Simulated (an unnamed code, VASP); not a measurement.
## Mg: VASP beside the unnamed code

```
CELL_PARAMETERS angstrom
3.18798 0.00000 0.00000
-1.59399 2.76087 0.00000
0.00000 0.00000 5.11237
ATOMIC_POSITIONS crystal
Mg 0.33333 0.66667 0.25000
Mg 0.66667 0.33333 0.75000
```

Alike in both runs: functional PBEsol; k mesh 18 × 18 × 8; occupations gaussian, width 0.1 eV; no spin polarisation.

The unnamed code relaxed the structure, and its values are those at the end. VASP's run is a single point on that final structure, the one shown.

|  | VASP | unnamed code |
| --- | --- | --- |
| version | VASP 6.6.1 | unnamed code |
| potentials or method | VASP PAW PBE potentials, release 64 (Mg) | scalar-relativistic, plane waves, PAW |
| plane-wave cutoff (eV) | 600 | 420 |
| valence electrons in the cell | 4 | 20 |

```csv
,VASP,unnamed code,unnamed code less VASP
gap on the k mesh at the Fermi level (eV),none,none,-
pressure (GPa),0.0,0.0,+0.05
```

VASP's potentials were made for PBE, not for PBEsol. A gap of «none» marks a metal or a gap that the smearing closes. VASP's potentials hold 4 valence electrons a cell and the unnamed code's 20, so a difference there can come from the potentials and not from the codes.

Time and hardware:

|  | VASP | unnamed code |
| --- | --- | --- |
| wall time | not given | 15 s |
| run on | 1 core | 1 thread |
| processor | Intel Xeon 8259CL | Arm Neoverse V2 |
| launch command | `mpirun -np 1 vasp_std > vasp.out` | `dft run input.yaml --threads 1 --pin off --max-ram 2560MiB --backend cpu --events-out ev --progress --plain --runs-dir out` |

Each time is that of a single run on a host shared with other jobs, which can slow it. The unnamed code's time covers its whole relaxation, of 4 steps. The unnamed code was a development build.
